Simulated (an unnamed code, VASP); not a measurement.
## Si2W in VASP and in the unnamed code

```
Si W
1.0
    -1.60581    1.60581    3.90200
     1.60581   -1.60581    3.90200
     1.60581    1.60581   -3.90200
Si W
2 1
Direct
  0.33487 0.33487 0.00000
  0.66513 0.66513 0.00000
  0.00000 0.00000 0.00000
```

Alike in both runs: functional r2SCAN; k mesh 20 × 20 × 20; occupations gaussian, width 0.1 eV; no spin polarisation.

The unnamed code relaxed the structure, and its values are those at the end. VASP's run is a single point on that final structure, the one shown.

|  | VASP | unnamed code |
| --- | --- | --- |
| version | VASP 6.6.1 | unnamed code |
| potentials or method | VASP PAW PBE potentials, release 64 (Si, W_sv) | scalar-relativistic, plane waves, PAW |
| plane-wave cutoff (eV) | 520 | 500 |
| valence electrons in the cell | 22 | 22 |

```tsv
	VASP	unnamed code	unnamed code less VASP
gap on the k mesh at the Fermi level (eV)	none	none	-
pressure (GPa)	0.2	0.0	-0.26
rms of the force components (eV/Å)	0.004	0.000	-0.0037
```

VASP's potentials were made for PBE, not for r2SCAN. A gap of «none» marks a metal or a gap that the smearing closes.

Neither program's run includes spin-orbit coupling.

Cost of the runs:

|  | VASP | unnamed code |
| --- | --- | --- |
| wall time | not given | 237 s |
| run on | 1 core | 1 thread |
| processor | Intel Xeon 8259CL | Arm Neoverse V2 |
| launch command | `mpirun -np 1 vasp_std > vasp.out` | `dft run input.yaml --threads 1 --pin off --max-ram 3072MiB --backend cpu --events-out ev --progress --plain --runs-dir out` |

Each run was timed once on a shared host, so it is rough. The unnamed code's time covers its whole relaxation, of 6 steps. The unnamed code was a development build.
